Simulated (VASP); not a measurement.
# Ca2Zr2MoH2Se2 (an interface model) in VASP: notebook

Ca2Zr2MoH2Se2 (an interface model) is run at these levels: PBE; tasks: single point.

Everything below comes from runs of VASP 6.6.1. Logs are shortened: lines on timing, memory, paths and dates and some standing lists are left out, and cuts for length are marked.

**1. The cell of the first run**

The cell holds layers of an interface, 9 atoms: a = 3.633 Å, b = 6.525 Å, c = 7.132 Å, α = 91.54°, β = 88.78°, γ = 82.26°.

**2. Single point, PBE**

The input, INCAR:

```
  PREC = Accurate
  ENCUT = 400
  EDIFF = 1E-6
  ISMEAR = -1
  SIGMA = 0.1
  LREAL = F
  LASPH = T
  NELM = 120
  ALGO = Normal
  ISIF = 2
  LWAVE = F
  LCHARG = F
  GGA = PE
  NBANDS = 46
  GGA_COMPAT = F
```

The input, KPOINTS:

```
Automatic mesh
0
Gamma
  5 3 3
  0 0.5 0
```

The input, POSCAR:

```
Ca2Zr2MoH2Se2
1.0
   -3.6328710000      0.0045360000     -0.0378910000
   -0.8714520000      6.4654800000      0.0884320000
   -0.0772720000     -0.1057980000     -7.1309390000
Ca H Zr Se Mo
2 2 2 2 1
Direct
    0.3352660000      0.9710670000      0.6260070000
    0.8144780000      0.2772580000      0.8682640000
    0.2472070000      0.1528000000      0.8498610000
    0.8879660000      0.0925870000      0.6077790000
    0.4293030000      0.4404490000      0.5966230000
    0.8671750000      0.7958990000      0.8398970000
    0.0038930000      0.2897530000      0.2511950000
    0.7412120000      0.7651870000      0.2237240000
    0.4457030000      0.4656910000      0.0992250000
```

Potentials or basis: VASP PAW PBE potentials, release 64 (Ca_sv, H, Zr_sv, Se, Mo_sv).

The run is started by

```
> cat potpaw_PBE.64/Ca_sv/POTCAR potpaw_PBE.64/H/POTCAR potpaw_PBE.64/Zr_sv/POTCAR potpaw_PBE.64/Se/POTCAR potpaw_PBE.64/Mo_sv/POTCAR > POTCAR
> mpirun -np 1 vasp_std > vasp.out
```

OUTCAR:

```text
PREC = Accurate
   ENCUT = 400
   EDIFF = 1E-6
   ISMEAR = -1
   LREAL = F
   LASPH = T
   NELM = 120
   ISIF = 2
   GGA = PE

 ion  position               nearest neighbor table
   1  0.335  0.971  0.626-   4 1.72   3 1.96   6 2.64   6 2.65   2 3.04   5 3.14   5 3.43
   2  0.814  0.277  0.868-   3 1.67   9 2.32   5 2.58   7 2.83   1 3.04   6 3.12   9 3.21   5 3.23
                             6 3.43
   3  0.247  0.153  0.850-   2 1.67   1 1.96
   4  0.888  0.093  0.608-   1 1.72
   5  0.429  0.440  0.597-   2 2.58   1 3.14   7 3.14   2 3.23   7 3.24   6 3.30   1 3.43   6 3.44
                             9 3.56   9 3.59
   6  0.867  0.796  0.840-   1 2.64   1 2.65   8 2.78   2 3.12   5 3.30   9 3.37   9 3.41   2 3.43
                             5 3.44
   7  0.004  0.290  0.251-   9 2.36   9 2.48   2 2.83   5 3.14   5 3.24
   8  0.741  0.765  0.224-   9 2.50   6 2.78   9 3.10
   9  0.446  0.466  0.099-   2 2.32   7 2.36   7 2.48   8 2.50   8 3.10   2 3.21   6 3.37   6 3.41
                             5 3.56   5 3.59

  LATTYP: Found a triclinic cell.
 ALAT       =     7.0274596950
 B/A-ratio  =     0.5169821794
 C/A-ratio  =     1.0148962368
 COS(alpha) =     0.0212429215
 COS(beta)  =     0.0358680504
 COS(gamma) =     0.3919648884

  Lattice vectors:

 A1 = (  -2.7614190000,  -6.4609440000,  -0.1263230000)
 A2 = (  -3.6328710000,   0.0045360000,  -0.0378910000)
 A3 = (  -0.0772720000,  -0.1057980000,  -7.1309390000)

Analysis of symmetry for initial positions (statically):
=====================================================================
 Subroutine PRICEL returns:
 Original cell was already a primitive cell.

 Routine SETGRP: Setting up the symmetry group for a
 triclinic supercell.

 Subroutine GETGRP returns: Found  1 space group operations
 (whereof  1 operations were pure point group operations)
 out of a pool of  2 trial point group operations.

The static configuration has the point symmetry C_1 .

Analysis of symmetry for dynamics (positions and initial velocities):
=====================================================================
 Subroutine PRICEL returns:
 Original cell was already a primitive cell.

 Routine SETGRP: Setting up the symmetry group for a
 triclinic supercell.

 Subroutine GETGRP returns: Found  1 space group operations
 (whereof  1 operations were pure point group operations)
 out of a pool of  2 trial point group operations.

The dynamic configuration has the point symmetry C_1 .

 Subroutine INISYM returns: Found  1 space group operations
 (whereof  1 operations are pure point group operations),
 and found     1 'primitive' translations

----------------------------------------------------------------------------------------

                                     Primitive cell

  volume of cell :     167.4087

  direct lattice vectors                    reciprocal lattice vectors
    -3.632871000  0.004536000 -0.037891000    -0.275347655 -0.037161182  0.003535052
    -0.871452000  6.465480000  0.088432000     0.000217162  0.154728258 -0.002297975
    -0.077272000 -0.105798000 -7.130939000     0.001465782  0.002116272 -0.140281267

  length of vectors
     3.633071429  6.524544462  7.132142399     0.277866480  0.154745474  0.140304886

  position of ions in fractional coordinates (direct lattice)
     0.335266000  0.971067000  0.626007000
     0.814478000  0.277258000  0.868264000
     0.247207000  0.152800000  0.849861000
     0.887966000  0.092587000  0.607779000
     0.429303000  0.440449000  0.596623000
     0.867175000  0.795899000  0.839897000
     0.003893000  0.289753000  0.251195000
     0.741212000  0.765187000  0.223724000
     0.445703000  0.465691000  0.099225000

  ion indices of the primitive-cell ions
   primitive index   ion index
                 1           1
                 2           2
                 3           3
                 4           4
                 5           5
                 6           6
                 7           7
                 8           8
                 9           9

----------------------------------------------------------------------------------------

 KPOINTS: Automatic mesh

Automatic generation of k-mesh.
 Grid dimensions read from file:
 generate k-points for:    5    3    3

 Generating k-lattice:

  Cartesian coordinates                     Fractional coordinates (reciprocal lattice)
    -0.055069531 -0.007432236  0.000707010     0.200000000  0.000000000  0.000000000
     0.000072387  0.051576086 -0.000765992     0.000000000  0.333333333  0.000000000
     0.000488594  0.000705424 -0.046760422    -0.000000000 -0.000000000  0.333333333

  Length of vectors
     0.055573296  0.051581825  0.046768295

  Shift w.r.t. Gamma in fractional coordinates (k-lattice)
     0.000000000  0.500000000  0.000000000

 Subroutine IBZKPT returns following result:
 ===========================================

 Found     23 irreducible k-points:

 Following reciprocal coordinates:
            Coordinates               Weight
  0.000000  0.166667  0.000000      2.000000
  0.200000  0.166667  0.000000      2.000000
  0.400000  0.166667 -0.000000      2.000000
 -0.400000  0.166667  0.000000      2.000000
 -0.200000  0.166667  0.000000      2.000000
  0.000000  0.500000  0.000000      1.000000
[... 15 lines left out ...]
 -0.400000 -0.166667  0.333333      2.000000
 -0.200000 -0.166667  0.333333      2.000000
   k-points           NKPTS =     23   k-points in BZ     NKDIM =     23   number of bands    NBANDS=     46
   number of dos      NEDOS =    301   number of ions     NIONS =      9
   total plane-waves  NPLWV =  55296
   dimension x,y,z NGX =    24 NGY =   48 NGZ =   48
   dimension x,y,z NGXF=    48 NGYF=   96 NGZF=   96
   ions per type =               2   2   2   2   1
   NGX,Y,Z   is equivalent  to a cutoff of  10.98, 12.23, 11.19 a.u.
   NGXF,Y,Z  is equivalent  to a cutoff of  21.96, 24.46, 22.38 a.u.
 SYSTEM =  unknown system
   PREC   = accura    normal or accurate (medium, high low for compatibility)
   ISTART =      0    job   : 0-new  1-cont  2-samecut
   ICHARG =      2    charge: 1-file 2-atom 10-const
   ISPIN  =      1    spin polarized calculation?
   LNONCOLLINEAR =      F non collinear calculations
   LSORBIT =      F    spin-orbit coupling
   LASPH  =      T    aspherical Exc in radial PAW
   ENCUT  =  400.0 eV  29.40 Ry    5.42 a.u.   5.92 10.64 11.63*2*pi/ulx,y,z
   NELM   =    120;   NELMIN=  2; NELMDL= -5     # of ELM steps
   EDIFF  = 0.1E-05   stopping-criterion for ELM
   LREAL  =      F    real-space projection
[... 7 lines left out ...]
   TEBEG  =    0.0;   TEEND  =   0.0 temperature during run
   PSTRESS=    0.0 pullay stress
   NELECT =      72.0000    total number of electrons
   NUPDOWN=      -1.0000    fix difference up-down
   EMIN   =  10.00;   EMAX   =-10.00  energy-range for DOS
   EFERMI =   0.00;   METHOD = LEGACY
   ISMEAR =    -1;   SIGMA  =   0.10  broadening in eV -4-tet -1-fermi 0-gaus
   EFERMI_NEDOS =   21; number of points for ismear=-14 and -15
   IALGO  =     38    algorithm
   IMIX   =      4    mixing-type and parameters
     AMIX     =   0.40;   BMIX     =  1.00
     AMIX_MAG =   1.60;   BMIX_MAG =  1.00
  volume/ion in A,a.u.               =      18.60       125.53
  Fermi-wavevector in a.u.,A,eV,Ry     =   1.235738  2.335206 20.776749  1.527048
  Thomas-Fermi vector in A             =   2.370375
   LORBIT       =      0    0 simple, 1 ext, 2 COOP (PROOUT), +10 PAW based schemes
   GGA     = PE    functional components
   LHFCALC =     F    Hartree Fock is set to
   AEXX    =    0.0000 exact exchange contribution
   IVDW    =     0    specifies the selected vdW correction
   LEPSILON=     F    determine dielectric tensor
   LRPA    =     F    only Hartree local field effects (RPA)
 non-spin polarized calculation
  energy-cutoff  :      400.00
  volume of cell :      167.41
 maximum number of plane-waves:      3058
   NGX = 11   NGY = 21   NGZ = 23

 number of electron      71.9999996 magnetization

 Free energy of the ion-electron system (eV)
  ---------------------------------------------------
  ext. energy  EPLUGINS =         0.00000000
  ---------------------------------------------------
  free energy    TOTEN  =       -39.56080805 eV

  energy without entropy =      -39.29135666  energy(sigma->0) =      -39.42608235

 E-fermi :   6.0441     XC(G=0): -10.2211

 val. band max:        6.0371232330   @ k =   0.0000   0.5000   0.0000
 cond. band min:       6.0734127212   @ k =   0.2000   0.1667   0.0000
 fundamental gap:      0.0362894881
 Fermi energy:         6.0441425853

 k-point     1 :       0.0000    0.1667    0.0000
  band No.  band energies     occupation
      1     -54.8427      2.00000
      2     -43.5459      2.00000
      3     -43.1622      2.00000
      4     -34.2655      2.00000
      5     -33.7028      2.00000
      6     -29.1321      2.00000
[... 38 lines left out ...]
     45       8.2070      0.00000
     46       8.6583      0.00000

 k-point     2 :       0.2000    0.1667    0.0000
  band No.  band energies     occupation
      1     -54.8414      2.00000
      2     -43.5425      2.00000
      3     -43.1580      2.00000
      4     -34.2601      2.00000
      5     -33.6974      2.00000
      6     -29.1568      2.00000
[... 38 lines left out ...]
     45       8.2936      0.00000
     46       8.4246      0.00000

 k-point     3 :       0.4000    0.1667   -0.0000
  band No.  band energies     occupation
      1     -54.8392      2.00000
      2     -43.5370      2.00000
      3     -43.1512      2.00000
      4     -34.2515      2.00000
      5     -33.6886      2.00000
      6     -29.1971      2.00000
[... 969 lines left out ...]
     45       8.4714      0.00000
     46       8.8913      0.00000

 k-point    23 :      -0.2000   -0.1667    0.3333
  band No.  band energies     occupation
      1     -54.8414      2.00000
      2     -43.5425      2.00000
      3     -43.1580      2.00000
      4     -34.2601      2.00000
      5     -33.6973      2.00000
      6     -29.1568      2.00000
[... 38 lines left out ...]
     45       8.2043      0.00000
     46       8.6972      0.00000

------------------------ aborting loop because EDIFF is reached ----------------------------------------

  FORCE on cell =-STRESS in cart. coord.  units (eV):
  Direction    XX          YY          ZZ          XY          YZ          ZX
  --------------------------------------------------------------------------------------
  -------------------------------------------------------------------------------------
  Total       11.4207186     11.5625412      5.0028272      4.5171018      2.2641496     -0.7832028
  in kB      109.3014792    110.6587865     47.8793347     43.2307222     21.6689427     -7.4956072
  external PRESSURE =      89.2798668 kB  Pullay stress =       0.0000000 kB

 VOLUME and BASIS-vectors are now :
 -----------------------------------------------------------------------------
  energy-cutoff  :      400.00
  volume of cell :      167.41
      direct lattice vectors                 reciprocal lattice vectors
    -3.632871000  0.004536000 -0.037891000    -0.275347655 -0.037161182  0.003535052
    -0.871452000  6.465480000  0.088432000     0.000217162  0.154728258 -0.002297975
    -0.077272000 -0.105798000 -7.130939000     0.001465782  0.002116272 -0.140281267

 POSITION                                       TOTAL-FORCE (eV/Angst)
 -----------------------------------------------------------------------------------
     -2.11259      6.21370     -4.39085        -2.728910     -1.155059      4.355000
     -3.26760      1.70444     -6.19788         1.208576     -0.201372     -0.436651
     -1.09690      0.89913     -6.05616        -3.468376     -1.372621     -0.166460
     -3.35352      0.53835     -4.35949         3.270249      1.101037     -0.300779
     -1.98953      2.78654     -4.23180         0.378374      2.004592      1.961629
     -3.90882      5.06094     -5.95173         0.151576     -3.153295     -2.839122
     -0.28606      1.84683     -1.76578         0.803211     -1.996502     -2.264355
     -3.37684      4.92699     -1.55578        -0.682957      0.377815      0.984589
     -2.03268      3.00244     -0.68327         1.068257      4.395405     -1.293852
 -----------------------------------------------------------------------------------
    total drift:                               -0.000546      0.000432     -0.000858

  FREE ENERGIE OF THE ION-ELECTRON SYSTEM (eV)
  ---------------------------------------------------
  free  energy   TOTEN  =       -39.5608080489 eV

  energy  without entropy=      -39.2913566555  energy(sigma->0) =      -39.42608235
```

Run time: 2.7 min. Hardware: 1 thread of Intel Xeon 8259CL, shared host; peak memory 0.31 GiB.

Results:

```yaml
Free_energy: -39.5608 eV
Pressure: 8.9 GPa
Largest_force: 5.268 eV/Å
Band_gap_on_the_k_mesh: zero (bands 36 and 37 overlap by 0.15 eV)
```

Forces on the atoms (eV/Å):
```
Ca  -2.729 -1.155  4.355
Ca   1.209 -0.201 -0.437
H   -3.468 -1.373 -0.166
H    3.270  1.101 -0.301
Zr   0.378  2.005  1.962
Zr   0.152 -3.153 -2.839
Se   0.803 -1.997 -2.264
Se  -0.683  0.378  0.985
Mo   1.068  4.395 -1.294
```

Stress tensor (GPa, compression positive):
```
10.93  4.32 -0.75
 4.32 11.07  2.17
-0.75  2.17  4.79
```

(Part 1 of 2 ends here.)

The gap in the log of VASP goes by the Fermi energy; the results here count the filled bands.